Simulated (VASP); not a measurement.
Input of a VASP 6.6.1 run:

INCAR

```
  PREC = Accurate
  ENCUT = 520
  EDIFF = 1E-6
  ISMEAR = -1
  SIGMA = 0.15
  LREAL = False
  LASPH = True
  NELM = 120
  ALGO = Normal
  ISIF = 2
  LWAVE = False
  LCHARG = False
  NBANDS = 24
  GGA_COMPAT = False
  NELMDL = -8
```

Contents of KPOINTS:

```
Automatic mesh
0
Gamma
  8 8 8
```

POSCAR

```
Cu
1.0
    0.0000000000      1.8075000000      1.8075000000
    1.8075000000      0.0000000000      1.8075000000
    7.1545508076      7.1545508076     -1.7320508076
Cu
3
Direct
    0.0000000000      0.0000000000      0.0000000000
    0.1079754597      0.1079754597      0.2253578736
    0.2159509195      0.2159509195      0.4507157472
```

Potentials or basis: VASP PAW LDA potentials, release 64 (Cu).

The run is started by

```console
$ cat potpaw_LDA.64/Cu/POTCAR > POTCAR
$ mpirun -np 1 vasp_std > vasp.out
```

**Question.** What does it give for the largest force?

**Answer.** 0.478 eV/Å.

**Question.** What does it give for the band gap on the k mesh?

**Answer.** Zero (an odd number of electrons rules out a gap without spin polarisation).

Forces on the atoms (eV/Å):
```
Cu   0.276  0.276 -0.276
Cu   0.000  0.000  0.000
Cu  -0.276 -0.276  0.276
```

The LDA single point behind this (3 atoms in its input) took 4.2 min of wall time on one MPI rank of Intel Xeon 8481C. The host was shared with other jobs.
